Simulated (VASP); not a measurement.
# Si (a cell with a defect) in VASP: a series of runs

Si (a cell with a defect) is run at these levels: PBE; tasks: single point, molecular dynamics.

Everything below comes from runs of VASP 6.6.1. Logs are shortened: lines on timing, memory, paths and dates and some standing lists are left out, and cuts for length are marked.

## (1) The cell of the first run

The cell holds a defect, 17 atoms: a = 7.679 Å, b = 7.679 Å, c = 7.679 Å, α = 60.00°, β = 60.00°, γ = 60.00°.

## (2) Single point, PBE

Input file INCAR:

```
SYSTEM = Si
ALGO = Normal
EDIFF = 1E-6
ENCUT = 400
GGA = PE
GGA_COMPAT = .False.
ISIF = 2
ISMEAR = -1
LASPH = .True.
LCHARG = .True.
LELF = .True.
LREAL = .False.
LVHAR = .True.
LWAVE = .False.
NBANDS = 48
NELECT = 61.0
NELM = 120
PREC = Accurate
SIGMA = 0.02
```

Input file KPOINTS:

```
k-points
0
Gamma
  2 2 2
  0 0 0
```

Input file POSCAR:

```
Si
1.0
    0.0000000000      5.4300000000      5.4300000000
    5.4300000000      0.0000000000      5.4300000000
    5.4300000000      5.4300000000      0.0000000000
Si
17
Direct
    0.0268232044     -0.0075966851     -0.0694198895
    0.1243830571      0.1278084715      0.0965561694
   -0.0273480663      0.0314180479      0.5153959484
    0.1131215470      0.2037108656      0.5990147330
   -0.0433333333      0.5047697974      0.0068876611
    0.1003591160      0.6239871087      0.1167311234
   -0.0386279926      0.5807642726      0.4577992634
    0.0840699816      0.6727808471      0.6495211786
    0.4994383057      0.0315745856     -0.0127348066
    0.6168232044      0.1595303867      0.1199355433
    0.4970073665     -0.0384069982      0.5397882136
    0.6047053407      0.1720902394      0.6385727440
    0.4650460405      0.5357090239     -0.0013627993
    0.5824309392      0.6591160221      0.1395948435
    0.4365745856      0.5448802947      0.5258195212
    0.6156721915      0.6119337017      0.6204972376
    0.8695672192      0.9595119705      0.3212062615
```

Potentials or basis: VASP PAW PBE potentials, release 64 (Si).

Started as:

```console
$ cat potpaw_PBE.64/Si/POTCAR > POTCAR
$ mpirun -np 1 vasp_std > vasp.out
```

OUTCAR:

```text
SYSTEM = Si
   EDIFF = 1E-6
   ENCUT = 400
   GGA = PE
   ISIF = 2
   ISMEAR = -1
   LASPH = .True.
   LREAL = .False.
   NELECT = 61.0
   NELM = 120
   PREC = Accurate

 ion  position               nearest neighbor table
   1  0.027  0.992  0.931-   4 2.19   6 2.35   2 2.52  17 2.54  10 2.63
   2  0.124  0.128  0.097-  17 2.32   9 2.37   5 2.38   1 2.52   3 2.64
   3  0.973  0.031  0.515-   8 2.25  12 2.31  17 2.37   4 2.51   2 2.64
   4  0.113  0.204  0.599-   1 2.19   7 2.38   3 2.51  11 2.53
   5  0.957  0.505  0.007-   8 2.28   6 2.34  14 2.36   2 2.38
   6  0.100  0.624  0.117-   7 2.19  13 2.30   5 2.34   1 2.35  17 2.99
   7  0.961  0.581  0.458-   6 2.19  16 2.24   4 2.38  17 2.39   8 2.58
   8  0.084  0.673  0.650-  15 2.21   3 2.25   5 2.28   7 2.58  17 2.98
   9  0.499  0.032  0.987-  12 2.19  14 2.35   2 2.37  10 2.37
  10  0.617  0.160  0.120-  13 2.37   9 2.37  17 2.48   1 2.63  11 2.66
  11  0.497  0.962  0.540-  16 2.21  17 2.49   4 2.53  12 2.66  10 2.66
  12  0.605  0.172  0.639-   9 2.19   3 2.31  15 2.36  11 2.66  17 2.91
  13  0.465  0.536  0.999-   6 2.30  10 2.37  16 2.39  14 2.40
  14  0.582  0.659  0.140-   9 2.35   5 2.36  13 2.40  15 2.42
  15  0.437  0.545  0.526-  16 2.18   8 2.21  12 2.36  14 2.42
  16  0.616  0.612  0.620-  15 2.18  11 2.21   7 2.24  13 2.39
  17  0.870  0.960  0.321-   2 2.32   3 2.37   7 2.39  10 2.48  11 2.49   1 2.54  12 2.91   8 2.98
                             6 2.99

  LATTYP: Found a face centered cubic cell.
 ALAT       =    10.8600000000

  Lattice vectors:

 A1 = (   0.0000000000,   5.4300000000,   5.4300000000)
 A2 = (   5.4300000000,   0.0000000000,   5.4300000000)
 A3 = (   5.4300000000,   5.4300000000,   0.0000000000)

Analysis of symmetry for initial positions (statically):
=====================================================================
 Subroutine PRICEL returns:
 Original cell was already a primitive cell.

 Routine SETGRP: Setting up the symmetry group for a
 face centered cubic supercell.

 Subroutine GETGRP returns: Found  1 space group operations
 (whereof  1 operations were pure point group operations)
 out of a pool of 48 trial point group operations.

The static configuration has the point symmetry C_1 .

Analysis of symmetry for dynamics (positions and initial velocities):
=====================================================================
 Subroutine PRICEL returns:
 Original cell was already a primitive cell.

 Routine SETGRP: Setting up the symmetry group for a
 face centered cubic supercell.

 Subroutine GETGRP returns: Found  1 space group operations
 (whereof  1 operations were pure point group operations)
 out of a pool of 48 trial point group operations.

The dynamic configuration has the point symmetry C_1 .

 Subroutine INISYM returns: Found  1 space group operations
 (whereof  1 operations are pure point group operations),
 and found     1 'primitive' translations

----------------------------------------------------------------------------------------

                                     Primitive cell

  volume of cell :     320.2060

  direct lattice vectors                    reciprocal lattice vectors
     0.000000000  5.430000000  5.430000000    -0.092081031  0.092081031  0.092081031
     5.430000000  0.000000000  5.430000000     0.092081031 -0.092081031  0.092081031
     5.430000000  5.430000000  0.000000000     0.092081031  0.092081031 -0.092081031

  length of vectors
     7.679179644  7.679179644  7.679179644     0.159489025  0.159489025  0.159489025

  position of ions in fractional coordinates (direct lattice)
     0.026823204  0.992403315  0.930580111
     0.124383057  0.127808472  0.096556169
     0.972651934  0.031418048  0.515395948
     0.113121547  0.203710866  0.599014733
     0.956666667  0.504769797  0.006887661
     0.100359116  0.623987109  0.116731123
[... 9 lines left out ...]
     0.615672192  0.611933702  0.620497238
     0.869567219  0.959511971  0.321206262

  ion indices of the primitive-cell ions
   primitive index   ion index
                 1           1
                 2           2
                 3           3
                 4           4
                 5           5
                 6           6
[... 9 lines left out ...]
                16          16
                17          17

----------------------------------------------------------------------------------------

 KPOINTS: k-points

Automatic generation of k-mesh.
 Grid dimensions read from file:
 generate k-points for:    2    2    2

 Generating k-lattice:

  Cartesian coordinates                     Fractional coordinates (reciprocal lattice)
    -0.046040516  0.046040516  0.046040516     0.500000000  0.000000000  0.000000000
     0.046040516 -0.046040516  0.046040516     0.000000000  0.500000000  0.000000000
     0.046040516  0.046040516 -0.046040516     0.000000000  0.000000000  0.500000000

  Length of vectors
     0.079744512  0.079744512  0.079744512

  Shift w.r.t. Gamma in fractional coordinates (k-lattice)
     0.000000000  0.000000000  0.000000000

 Subroutine IBZKPT returns following result:
 ===========================================

 Found      8 irreducible k-points:

 Following reciprocal coordinates:
            Coordinates               Weight
  0.000000  0.000000  0.000000      1.000000
  0.500000  0.000000  0.000000      1.000000
  0.000000  0.500000  0.000000      1.000000
  0.000000  0.000000  0.500000      1.000000
  0.500000  0.500000  0.500000      1.000000
  0.500000  0.500000  0.000000      1.000000
  0.000000  0.500000  0.500000      1.000000
  0.500000  0.000000  0.500000      1.000000
   k-points           NKPTS =      8   k-points in BZ     NKDIM =      8   number of bands    NBANDS=     48
   number of dos      NEDOS =    301   number of ions     NIONS =     17
   total plane-waves  NPLWV = 125000
   dimension x,y,z NGX =    50 NGY =   50 NGZ =   50
   dimension x,y,z NGXF=   100 NGYF=  100 NGZF=  100
   ions per type =              17
   NGX,Y,Z   is equivalent  to a cutoff of  10.82, 10.82, 10.82 a.u.
   NGXF,Y,Z  is equivalent  to a cutoff of  21.65, 21.65, 21.65 a.u.
 SYSTEM =  Si
   PREC   = accura    normal or accurate (medium, high low for compatibility)
   ISTART =      0    job   : 0-new  1-cont  2-samecut
   ICHARG =      2    charge: 1-file 2-atom 10-const
   ISPIN  =      1    spin polarized calculation?
   LNONCOLLINEAR =      F non collinear calculations
   LSORBIT =      F    spin-orbit coupling
   LASPH  =      T    aspherical Exc in radial PAW
   ENCUT  =  400.0 eV  29.40 Ry    5.42 a.u.  12.52 12.52 12.52*2*pi/ulx,y,z
   NELM   =    120;   NELMIN=  2; NELMDL= -5     # of ELM steps
   EDIFF  = 0.1E-05   stopping-criterion for ELM
   LREAL  =      F    real-space projection
   EDIFFG = 0.1E-04   stopping-criterion for IOM
   NSW    =      0    number of steps for IOM
   IBRION =     -1    ionic relax: 0-MD 1-quasi-New 2-CG
   NFREE  =      0    steps in history (QN), initial steepest desc. (CG)
   ISIF   =      2    stress and relaxation
   ISYM   =      2    0-nonsym 1-usesym 2-fastsym
   POTIM  = 0.5000    time-step for ionic-motion
   TEBEG  =    0.0;   TEEND  =   0.0 temperature during run
   PSTRESS=    0.0 pullay stress
   NELECT =      61.0000    total number of electrons
   NUPDOWN=      -1.0000    fix difference up-down
   EMIN   =  10.00;   EMAX   =-10.00  energy-range for DOS
   EFERMI =   0.00;   METHOD = LEGACY
   ISMEAR =    -1;   SIGMA  =   0.02  broadening in eV -4-tet -1-fermi 0-gaus
   EFERMI_NEDOS =   21; number of points for ismear=-14 and -15
   IALGO  =     38    algorithm
   IMIX   =      4    mixing-type and parameters
     AMIX     =   0.40;   BMIX     =  1.00
     AMIX_MAG =   1.60;   BMIX_MAG =  1.00
  volume/ion in A,a.u.               =      18.84       127.11
  Fermi-wavevector in a.u.,A,eV,Ry     =   0.941980  1.780084 12.072804  0.887326
  Thomas-Fermi vector in A             =   2.069544
   LORBIT       =      0    0 simple, 1 ext, 2 COOP (PROOUT), +10 PAW based schemes
   GGA     = PE    functional components
   LHFCALC =     F    Hartree Fock is set to
   AEXX    =    0.0000 exact exchange contribution
   IVDW    =     0    specifies the selected vdW correction
   LEPSILON=     F    determine dielectric tensor
   LRPA    =     F    only Hartree local field effects (RPA)
 non-spin polarized calculation
  energy-cutoff  :      400.00
  volume of cell :      320.21
 maximum number of plane-waves:      5817
   NGX = 25   NGY = 25   NGZ = 25

 number of electron      61.0000001 magnetization

 Free energy of the ion-electron system (eV)
  ---------------------------------------------------
  ext. energy  EPLUGINS =         0.00000000
  ---------------------------------------------------
  free energy    TOTEN  =      -127.92229076 eV

  energy without entropy =     -127.90858893  energy(sigma->0) =     -127.91543985

 E-fermi :   5.5227     XC(G=0):  -9.3000

 val. band max:        5.5125486521   @ k =   0.0000   0.0000   0.0000
 cond. band min:       5.5405782717   @ k =   0.0000   0.5000   0.5000
 fundamental gap:      0.0280296196
 Fermi energy:         5.5226928700

 k-point     1 :       0.0000    0.0000    0.0000
  band No.  band energies     occupation
      1      -6.2199      2.00000
      2      -3.8630      2.00000
      3      -3.6956      2.00000
      4      -3.4540      2.00000
      5      -3.3382      2.00000
      6      -2.8226      2.00000
[... 34 lines left out ...]
     41       7.7226      0.00000
     42       7.8928      0.00000

 k-point     2 :       0.5000    0.0000    0.0000
  band No.  band energies     occupation
      1      -5.8649      2.00000
      2      -4.8023      2.00000
      3      -3.5722      2.00000
      4      -3.4104      2.00000
      5      -3.3307      2.00000
      6      -2.9046      2.00000
[... 34 lines left out ...]
     41       8.8127      0.00000
     42       9.0229      0.00000

 k-point     3 :       0.0000    0.5000    0.0000
  band No.  band energies     occupation
      1      -5.8652      2.00000
      2      -4.8139      2.00000
      3      -3.4806      2.00000
      4      -3.4011      2.00000
      5      -3.2756      2.00000
      6      -3.0712      2.00000
[... 34 lines left out ...]
     41       8.7056      0.00000
     42       8.7716      0.00000

 k-point     4 :       0.0000    0.0000    0.5000
  band No.  band energies     occupation
      1      -5.7868      2.00000
      2      -4.9891      2.00000
      3      -3.6545      2.00000
      4      -3.2924      2.00000
      5      -3.1399      2.00000
      6      -2.9516      2.00000
[... 34 lines left out ...]
     41       8.9049      0.00000
     42       9.1826      0.00000

 k-point     5 :       0.5000    0.5000    0.5000
  band No.  band energies     occupation
      1      -5.8167      2.00000
      2      -4.9700      2.00000
      3      -3.5295      2.00000
      4      -3.3681      2.00000
      5      -3.1431      2.00000
      6      -2.9366      2.00000
[... 34 lines left out ...]
     41       8.9043      0.00000
     42       9.1655      0.00000

 k-point     6 :       0.5000    0.5000    0.0000
  band No.  band energies     occupation
      1      -5.7128      2.00000
      2      -4.6508      2.00000
      3      -4.1303      2.00000
      4      -3.8478      2.00000
      5      -3.5681      2.00000
      6      -3.3256      2.00000
[... 34 lines left out ...]
     41       9.4846      0.00000
     42       9.7742      0.00000

 k-point     7 :       0.0000    0.5000    0.5000
  band No.  band energies     occupation
      1      -5.7010      2.00000
      2      -4.6584      2.00000
      3      -4.1511      2.00000
      4      -3.8875      2.00000
      5      -3.5819      2.00000
      6      -3.2738      2.00000
[... 34 lines left out ...]
     41       9.7774      0.00000
     42       9.9507      0.00000

 k-point     8 :       0.5000    0.0000    0.5000
  band No.  band energies     occupation
      1      -5.7389      2.00000
      2      -4.5270      2.00000
      3      -4.1475      2.00000
      4      -3.8203      2.00000
      5      -3.6966      2.00000
      6      -3.3584      2.00000
[... 34 lines left out ...]
     41       9.2951      0.00000
     42       9.8600      0.00000
 [bands above 42 left out]

------------------------ aborting loop because EDIFF is reached ----------------------------------------

  FORCE on cell =-STRESS in cart. coord.  units (eV):
  Direction    XX          YY          ZZ          XY          YZ          ZX
  --------------------------------------------------------------------------------------
  -------------------------------------------------------------------------------------
  Total      -60.4428077    -59.4898829    -54.4695114      0.2704205     -2.7789492     -2.8472486
  in kB     -302.4305977   -297.6625597   -272.5427148      1.3530713    -13.9047024    -14.2464445
  external PRESSURE =    -290.8786241 kB  Pullay stress =       0.0000000 kB

 VOLUME and BASIS-vectors are now :
 -----------------------------------------------------------------------------
  energy-cutoff  :      400.00
  volume of cell :      320.21
      direct lattice vectors                 reciprocal lattice vectors
     0.000000000  5.430000000  5.430000000    -0.092081031  0.092081031  0.092081031
     5.430000000  0.000000000  5.430000000     0.092081031 -0.092081031  0.092081031
     5.430000000  5.430000000  0.000000000     0.092081031  0.092081031 -0.092081031

 POSITION                                       TOTAL-FORCE (eV/Angst)
 -----------------------------------------------------------------------------------
     10.44180      5.19870      5.53440         1.433387      0.881038     -1.306793
      1.21830      1.19970      1.36940         0.402504     -0.023729      0.805483
      2.96920      8.08010      5.45210         1.017682      0.203409      2.044552
      4.35880      3.86690      1.72040        -1.582442     -0.816789      1.243279
      2.77830      5.23210      7.93560         0.396899     -0.036620     -0.881965
      4.02210      1.17880      3.93320        -1.319669     -1.219353      0.835795
[... 9 lines left out ...]
      6.69210      6.71240      6.66590         0.690943      1.443684     -0.504752
      6.95430      6.46590      9.93190        -0.013291     -0.326585     -0.569228
 -----------------------------------------------------------------------------------
    total drift:                                0.000159      0.000299     -0.000156

  FREE ENERGIE OF THE ION-ELECTRON SYSTEM (eV)
  ---------------------------------------------------
  free  energy   TOTEN  =      -127.9222907605 eV

  energy  without entropy=     -127.9085889316  energy(sigma->0) =     -127.91543985
```

Wall time 70 s (1 thread of AMD EPYC 9R45 (Zen 5), shared host); peak memory 0.31 GiB.

What came out:

* Free energy: -127.9223 eV
* Largest force: 2.762 eV/Å

Forces in eV/Å, atoms in the order of the input:
```
Si   1.433  0.881 -1.307
Si   0.403 -0.024  0.805
Si   1.018  0.203  2.045
Si  -1.582 -0.817  1.243
Si   0.397 -0.037 -0.882
Si  -1.320 -1.219  0.836
Si   0.672  2.165 -0.619
Si  -0.344 -0.547 -1.007
Si   0.687  1.292 -1.312
Si  -0.332 -0.104 -0.089
Si   1.992 -1.451  1.248
Si  -1.096 -1.632  0.309
Si  -0.083  0.701  0.430
Si  -0.207  0.500 -0.497
Si  -2.314 -1.028 -0.128
Si   0.691  1.444 -0.505
Si  -0.013 -0.327 -0.569
```

Levels at points of the mesh, in eV from the Fermi level:
```
           k point  band 26  band 27  band 28  band 29  band 30  band 31  band 32  band 33  band 34  band 35
(0.00, 0.00, 0.00)    -0.38    -0.31    -0.19    -0.01     0.05     0.46     0.66     0.75     0.92     1.26
(0.50, 0.00, 0.00)    -1.33    -1.13    -0.87    -0.68    -0.16     0.09     0.26     0.51     1.22     1.33
(0.00, 0.50, 0.00)    -1.35    -1.20    -0.95    -0.46    -0.09     0.14     0.35     0.49     1.06     1.55
(0.00, 0.00, 0.50)    -1.27    -1.21    -1.06    -0.35    -0.08     0.04     0.21     0.62     1.27     1.94
(0.50, 0.50, 0.50)    -1.42    -1.22    -1.12    -0.57    -0.04     0.06     0.27     0.43     1.01     1.53
(0.50, 0.50, 0.00)    -1.24    -1.03    -0.79    -0.77    -0.40    -0.29    -0.14     0.34     1.51     1.96
(0.00, 0.50, 0.50)    -1.36    -1.16    -0.96    -0.87    -0.50    -0.36     0.02     0.61     1.34     2.00
(0.50, 0.00, 0.50)    -1.33    -1.04    -0.86    -0.79    -0.43    -0.33    -0.27     0.59     1.46     2.02
```

Caveat: the k points lie up to 0.50 Å⁻¹ apart, too coarse for converged energies and pressures of a metal; the cell carries a net charge on a neutralising background, which shifts energy and pressure; the cell is charged against a uniform background, so pressure and absolute levels hang on convention.

[end of part 1 of 2]
